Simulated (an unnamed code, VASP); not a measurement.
## Two plane-wave programs on MnO

File INCAR:

```
SYSTEM = MnO
ALGO = Normal ; EDIFF = 1E-6
EDIFFG = -0.01 ; ENCUT = 600
GGA = PE ; IBRION = 2
ISIF = 3 ; ISMEAR = -1
ISPIN = 2 ; IVDW = 13
LASPH = .True. ; LCHARG = .False.
LMAXMIX = 4 ; LORBIT = 11
LREAL = .False. ; LWAVE = .False.
MAGMOM = 4 0 ; NELM = 150
NSW = 60 ; PREC = Accurate
SIGMA = 0.05
```

KPOINTS

```
k-points
0
Gamma
  10 10 10
  0 0 0
```

Contents of POSCAR:

```
MnO
1.0
    0.0000000000      2.2239077028      2.2239077028
    2.2239077028      0.0000000000      2.2239077028
    2.2239077028      2.2239077028      0.0000000000
Mn O
1 1
Direct
    0.0000000000      0.0000000000      0.0000000000
    0.5000000000      0.5000000000      0.5000000000
```

input.yaml

```yaml
crystal:
  lattice:
    - [0.0, 2.2239077028, 2.2239077028]
    - [2.2239077028, 0.0, 2.2239077028]
    - [2.2239077028, 2.2239077028, 0.0]
  atoms:
    - { symbol: Mn, position: [0.0, 0.0, 0.0], spin: 4.0 }
    - { symbol: O, position: [0.5, 0.5, 0.5] }
hamiltonian:
  xc: pbe
  pseudopotentials: { kind: paw }
  dispersion: d4
magnetization:
  spin_polarized: true
kpoints:
  mp_grid: { grid: [10, 10, 10] }
scf:
  occupations: { method: fermi_dirac, width: 0.05 }
output:
  forces: true
  stress: true
relax:
  f_tol: 0.01
  max_steps: 40
  cell: { stress_tol: 0.05 }
```

Alike in both runs: task relaxation of cell and atoms; functional PBE; dispersion D4; k mesh 10 × 10 × 10; occupations fermi-dirac, width 0.05 eV; collinear spin.

```csv
,VASP,unnamed code
version,VASP 6.6.1,unnamed code
potentials or method,"VASP PAW PBE potentials, release 64 (Mn_pv, O)",unnamed-code PAW
plane-wave cutoff (eV),600,420
valence electrons in the cell,19,21
```

|  | VASP | unnamed code | unnamed code less VASP |
| --- | --- | --- | --- |
| net moment per atom (μB) | 2.34 | 2.34 | -0.004 |
| size of the moment on the site where the two differ most (μB) | 4.26 | 3.96 | -0.302 |
| relaxed volume (Å³/atom) | 10.63 | 10.62 | -0.014 |
| relaxed length of the cell vector where the two differ most in proportion (Å) | 3.110 | 3.108 | -0.0014 |

Site moments also hang on the region over which each program counts them. VASP's potentials hold 19 valence electrons a cell and the unnamed code's 21, so a difference there can come from the potentials and not from the codes.

Noted on the unnamed code's run: the plane-wave basis is chosen anew once the cell has moved, so the energies of steps on either side of that aren't comparable.

How long it took:

- unnamed code: 14 s of wall time on 2 threads of an Arm Neoverse V1, started by `dft run input.yaml --threads 2 --pin off --max-ram 5632MiB --backend cpu --events-out ev --progress --plain --runs-dir out`.

Each run was timed once on a host shared with other jobs, which can slow it. The unnamed code's time covers its whole relaxation, of 8 steps. The unnamed code was a development build.
